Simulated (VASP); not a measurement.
Here is a VASP 6.6.1 calculation.

INCAR

```
PREC     = Accurate       # precision mode
ENCUT    = 520            # plane-wave cutoff, eV
EDIFF    = 1E-6           # SCF threshold, eV
ISMEAR   = 0              # smearing method
SIGMA    = 0.01           # smearing width, eV
LREAL    = False          # projectors in reciprocal space
LASPH    = True           # aspherical terms in the spheres
NELM     = 80             # most SCF steps
ALGO     = Normal         # electronic algorithm
ISIF     = 2              # what is computed and relaxed
LWAVE    = False          # write WAVECAR
LCHARG   = False          # write CHGCAR
LDIPOL   = True         
IDIPOL   = 3            
DIPOL    = 0.5 0.5 0.320
NBANDS   = 15             # bands
```

The input KPOINTS:

```
Automatic mesh
0
Gamma
  12 12 1
```

The input POSCAR:

```
SiO2
1.0
    2.5989675079      0.0000000000      0.0000000000
   -1.2994837539      2.2507718854      0.0000000000
    0.0000000000      0.0000000000     28.1290830376
Si O
1 2
Direct
    0.3333333333      0.6666666667      0.3199535508
    0.6666666667      0.3333333333      0.3579920144
    0.6666666667      0.3333333333      0.2819150873
```

Potentials or basis: VASP PAW LDA potentials, release 64 (Si, O).

Run with:

```console
$ cat potpaw_LDA.64/Si/POTCAR potpaw_LDA.64/O/POTCAR > POTCAR
$ mpirun -np 1 vasp_std > vasp.out
```

(1) Predict the largest force.

(2) Predict the band gap on the k mesh.

## Answers

(1) 0.110 eV/Å.

(2) 3.40 eV (least direct gap 4.00 eV).

The LDA single point behind this (3 atoms in its input) took 1.7 min of wall time on one MPI rank of Intel Xeon Platinum 8259CL (Skylake/Cascade Lake). The host was shared with other jobs.
